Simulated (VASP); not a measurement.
A run of VASP 6.6.1:

INCAR

```
SYSTEM = LiCl
PREC = Accurate
ENCUT = 600
EDIFF = 1E-6
ISMEAR = 0
SIGMA = 0.02
LREAL = .FALSE.
LASPH = .TRUE.
NELM = 100
ALGO = Normal
ISIF = 3
LWAVE = .FALSE.
LCHARG = .FALSE.
GGA = PE
IBRION = 2
NSW = 100
EDIFFG = -0.01
```

Contents of KPOINTS:

```
Automatic mesh
0
G
  6 6 2
  0 0 0
```

Contents of POSCAR:

```
LiCl
1.0
    3.9039040289      0.0000000000      0.0000000000
   -1.9519520144      3.3808800630      0.0000000000
    0.0000000000      0.0000000000     19.0182962660
Li Cl
6 6
Direct
    0.0000000000      0.0000000000      0.1875667989
    0.0000000000      0.0000000000      0.6875667989
    0.3333333333      0.6666666667      0.5205846027
    0.6666666667      0.3333333333      0.0205846027
    0.3333333333      0.6666666667      0.8535221771
    0.6666666667      0.3333333333      0.3535221771
    0.0000000000      0.0000000000      0.3128113332
    0.0000000000      0.0000000000      0.8128113332
    0.3333333333      0.6666666667      0.9792565448
    0.6666666667      0.3333333333      0.4792565448
    0.3333333333      0.6666666667      0.6462585433
    0.6666666667      0.3333333333      0.1462585433
```

Potentials or basis: VASP PAW PBE potentials, release 64 (Li_sv, Cl).

Run with:

```bash
$ cat potpaw_PBE.64/Li_sv/POTCAR potpaw_PBE.64/Cl/POTCAR > POTCAR
$ mpirun -np 1 vasp_std > vasp.out
```

Hardware: 1 thread of Intel Xeon 8259CL, with other jobs on the host.

Question: How long does it take, and how much memory?

Answer: Wall time 7.4 min on 1 thread of Intel Xeon 8259CL, on a shared host, peak memory 0.41 GiB. Counts: scf iterations 15, k points 14, ion steps 1.
